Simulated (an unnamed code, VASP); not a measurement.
**Sr: VASP beside the unnamed code**

```xyz
1
Lattice="0.0000 2.9579 2.9579 2.9579 0.0000 2.9579 2.9579 2.9579 0.0000" Properties=species:S:1:pos:R:3 pbc="T T T"
Sr    0.0000    0.0000    0.0000
```

Alike in both runs: task relaxation of cell and atoms; functional PBEsol; k mesh 12 × 12 × 12; occupations gaussian, width 0.1 eV; no spin polarisation.

|  | VASP | unnamed code |
| --- | --- | --- |
| version | VASP 6.6.1 | unnamed code |
| potentials or method | VASP PAW PBE potentials, release 64 (Sr_sv) | scalar-relativistic, plane waves, PAW |
| plane-wave cutoff (eV) | 500 | 420 |
| valence electrons in the cell | 10 | 10 |

The unnamed code gave:

* gap on the k mesh at the Fermi level, each at its own relaxed structure (eV): none
* relaxed volume (Å³/atom): 51.76
* relaxed length of the cell vector where the two differ most in proportion (Å): 4.183

Estimate VASP's values.

gap on the k mesh at the Fermi level, each at its own relaxed structure (eV): none; relaxed volume (Å³/atom): 51.84; relaxed length of the cell vector where the two differ most in proportion (Å): 4.185.

VASP's potentials were made for PBE, not for PBEsol. A gap of «none» marks a metal or a gap that the smearing closes.

Time and hardware:

|  | VASP | unnamed code |
| --- | --- | --- |
| wall time | not given | 6.2 s |
| run on | 1 core | 1 thread |
| processor | Intel Xeon 8259CL | AMD EPYC 7R43 (Zen 3) |
| launch command | `mpirun -np 1 vasp_std > vasp.out` | `dft run input.yaml --threads 1 --pin off --max-ram 2560MiB --backend cpu --events-out ev --progress --plain --runs-dir out` |

Each run was timed once on a shared host, so it is rough. The unnamed code's time covers its whole relaxation, of 2 steps. The unnamed code was a development build.
